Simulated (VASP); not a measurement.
SiGe5: single point with PBE

Crystal: SiGe5.

```
Si Ge
1.0
     2.99558    0.00000    0.00000
    -1.49779    2.59425    0.00000
     0.00000    0.00000   14.35102
Si Ge
1 5
Direct
  0.33333 0.66667 0.00000
  0.66667 0.33333 0.15590
  0.66667 0.33333 0.50000
  0.66667 0.33333 0.84410
  0.33333 0.66667 0.32935
  0.33333 0.66667 0.67065
```

| Property | Result |
| --- | --- |
| Program | VASP 6.6.1 |
| Task | single point |
| Functional | PBE |
| Potentials or basis | VASP PAW PBE potentials, release 64 (Si, Ge_d) |
| Cutoff | 520 eV |
| k mesh | 12 × 12 × 4 |
| Occupations | gaussian, width 0.1 eV |
| Spin | no spin polarisation |
| Dipole correction | no |
| k mesh for the DOS | 18 × 18 × 6 |
| Occupations for the DOS | tetrahedron |
| Further INCAR settings | ALGO = Normal; EDIFF = 1e-06; NBANDS = 46 |

| Quantity | Value |
| --- | --- |
| Valence electrons inside the program's atomic spheres | Si 1.52; Ge 12.20, 12.17, 12.16 (each value once) |

Levels at points of the mesh, in eV from the Fermi level:
| k point | band 33 | band 34 | band 35 | band 36 | band 37 | band 38 | band 39 | band 40 | band 41 | band 42 |
| --- | --- | --- | --- | --- | --- | --- | --- | --- | --- | --- |
| (0.00, 0.00, 0.00) | -1.50 | -1.19 | 4.57 | 4.87 | 6.12 | 6.12 | 7.02 | 7.02 | 7.18 | 7.18 |
| (0.50, 0.00, 0.00) | -4.83 | -4.01 | -3.67 | -2.31 | -1.35 | -0.98 | 1.21 | 2.23 | 2.72 | 3.07 |
| (0.00, 0.00, 0.50) | -3.80 | 1.52 | 1.64 | 6.13 | 6.13 | 6.87 | 6.87 | 7.39 | 7.56 | 7.56 |
| (0.50, 0.00, 0.50) | -4.88 | -3.86 | -3.39 | -2.62 | -2.14 | 0.44 | 0.80 | 2.27 | 2.36 | 2.64 |

It took 5.3 min on 1 thread of Intel(R) Xeon(R) 6975P-C (Granite Rapids), with other jobs on the host, peak memory 0.62 GiB.
